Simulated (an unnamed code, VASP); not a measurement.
**Two plane-wave programs on SiSnTeSe3**

```
CELL_PARAMETERS angstrom
6.39821 0.00000 0.00000
-3.19911 5.54101 0.00000
0.00000 0.00000 4.45581
ATOMIC_POSITIONS crystal
Si 0.00000 0.00000 0.00000
Sn 0.33333 0.66667 0.50000
Te 0.00000 0.00000 0.50000
Se 0.54636 0.45364 0.50000
Se 0.54636 0.09272 0.50000
Se 0.90728 0.45364 0.50000
```

Alike in both runs: task relaxation of cell and atoms; functional PBE; k mesh 3 × 3 × 4; occupations gaussian, width 0.1 eV; no spin polarisation.

|  | VASP | unnamed code |
| --- | --- | --- |
| version | VASP 6.6.1 | unnamed code |
| potentials or method | VASP PAW PBE potentials, release 64 (Si, Sn_d, Te, Se) | scalar-relativistic, plane waves, PAW |
| plane-wave cutoff (eV) | 600 | 420 |
| valence electrons in the cell | 42 | 82 |

```csv
,VASP,unnamed code,unnamed code less VASP
"gap on the k mesh at the Fermi level, each at its own relaxed structure (eV)",none,none,-
relaxed volume (Å³/atom),39.24,39.12,-0.123
relaxed length of the cell vector where the two differ most in proportion (Å),5.106,5.099,-0.0078
```

A gap of «none» marks a metal or a gap that the smearing closes. VASP's potentials hold 42 valence electrons a cell and the unnamed code's 82, so a difference there can come from the potentials and not from the codes.

The k mesh is coarse, so the values compare programs but aren't converged. Neither program's run includes spin-orbit coupling. Noted on VASP's run: the volume moved by over 15 %.

Cost of the runs:

|  | VASP | unnamed code |
| --- | --- | --- |
| wall time | not given | 96 s |
| run on | 1 core | 1 thread |
| processor | virtual AMD Turin | Arm Neoverse V1 |
| launch command | `mpirun -np 1 vasp_std > vasp.out` | `dft run input.yaml --threads 1 --pin off --max-ram 2560MiB --backend cpu --events-out ev --progress --plain --runs-dir out` |

Each run was timed once on a host shared with other jobs, which can slow it. The unnamed code's time covers its whole relaxation, of 9 steps. The unnamed code was a development build.
